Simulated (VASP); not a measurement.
Set up this calculation in VASP 6.6.1, as the native input.

```
Task                   : single point
Functional             : PBEsol
Potentials or basis    : VASP PAW PBE potentials, release 64 (Sr_sv, Ti_sv, O)
Cutoff                 : 600 eV
k mesh                 : 8 × 8 × 8
Occupations            : gaussian, width 0.01 eV
Spin                   : no spin polarisation
Dipole correction      : no
Further INCAR settings : ALGO = Normal; EDIFF = 1e-06; NBANDS = 28
```

The structure of SrTiO3 lies in POSCAR:

```
SrTiO3
1.0
    3.9050000000      0.0000000000      0.0000000000
    0.0000000000      3.9050000000      0.0000000000
    0.0000000000      0.0000000000      3.9050000000
Sr Ti O
1 1 3
Direct
    0.5000000000      0.5000000000      0.5000000000
    0.0000000000      0.0000000000      0.0000000000
    0.5000000000      0.0000000000      0.0000000000
    0.0000000000      0.5000000000      0.0000000000
    0.0000000000      0.0000000000      0.5000000000
```

These files were run (other wordings do the same):

INCAR

```
PREC     = Accurate       # precision mode
ENCUT    = 600            # plane-wave cutoff, eV
EDIFF    = 1E-6           # SCF threshold, eV
ISMEAR   = 0              # smearing method
SIGMA    = 0.01           # smearing width, eV
LREAL    = F              # projectors in reciprocal space
LASPH    = T              # aspherical terms in the spheres
NELM     = 120            # most SCF steps
ALGO     = Normal         # electronic algorithm
ISIF     = 2              # what is computed and relaxed
LWAVE    = F              # write WAVECAR
LCHARG   = T              # write CHGCAR
GGA      = PS             # functional
LELF     = T              # ELF
LVHAR    = T            
NBANDS   = 28             # bands
GGA_COMPAT= F
```

KPOINTS

```
Automatic mesh
0
Gamma
  8 8 8
```

Potentials or basis: VASP PAW PBE potentials, release 64 (Sr_sv, Ti_sv, O).

Command:

```sh
$ cat potpaw_PBE.64/Sr_sv/POTCAR potpaw_PBE.64/Ti_sv/POTCAR potpaw_PBE.64/O/POTCAR > POTCAR
$ mpirun -np 1 vasp_std > vasp.out
```

Results of the run:

```json
{"Pressure": "-1.5 GPa", "Band gap on the k mesh": "1.80 eV (least direct gap 2.16 eV)"}
```

Caveat: the PAW data sets were made with another functional, which shifts forces and pressure a little.

Run time: 57 s on 1 thread of Intel Xeon 8481C (shared host), peak memory 0.22 GiB.
